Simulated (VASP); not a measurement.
# W5C: single point with PBE

The system is W5C.

```xyz
6
Lattice="0.0000 3.6762 3.6762 3.6762 0.0000 3.6762 3.6762 3.6762 0.0000" Properties=species:S:1:pos:R:3 pbc="T T T"
W     4.5969    2.7556    2.7556
W     4.5969    4.5969    4.5969
W     2.7556    4.5969    2.7556
W     2.7556    2.7556    4.5969
W     1.8381    1.8381    1.8381
C     0.0000    0.0000    0.0000
```

The cell was generated, and may not be a known phase.

```yaml
Program: VASP 6.6.1
Task: single point
Functional: PBE
Potentials_or_basis: VASP PAW PBE potentials, release 64 (W_sv, C)
Cutoff: 600 eV
k_mesh: 4 × 4 × 4
Occupations: gaussian, width 0.2 eV
Spin: no spin polarisation
Dipole_correction: no
Further_INCAR_settings: ALGO = Normal; EDIFF = 1e-06; NBANDS = 46
```

```yaml
Pressure: 0.6 GPa
Largest_force: 0.016 eV/Å
Band_gap_on_the_k_mesh: zero (bands 37 and 38 overlap by 1.60 eV)
```

Forces on the atoms (eV/Å):
```
W    0.009 -0.009 -0.009
W    0.009  0.009  0.009
W   -0.009  0.009 -0.009
W   -0.009 -0.009  0.009
W    0.000  0.000  0.000
C    0.000  0.000  0.000
```

Levels at points of the mesh, in eV from the Fermi level:
```
           k point  band 33  band 34  band 35  band 36  band 37  band 38  band 39  band 40  band 41  band 42
(0.00, 0.00, 0.00)    -1.02    -1.02    -0.85    -0.85     1.41     1.41     1.41     2.57     2.57     2.57
(0.50, 0.00, 0.00)    -1.86    -1.79    -1.13    -1.00    -1.00     0.55     1.19     1.19     1.58     1.58
(0.50, 0.50, 0.00)    -1.71    -1.18    -1.18    -0.56    -0.56    -0.19    -0.06     0.52     0.93     1.78
```

Run time: 68 s on 1 thread of Intel Xeon 8481C, with other jobs on the host, peak memory 0.26 GiB.

Caveat: the k points lie up to 0.37 Å⁻¹ apart, too coarse for converged energies and pressures of a metal; spin-orbit coupling is left out, which moves the levels of the heavy elements.
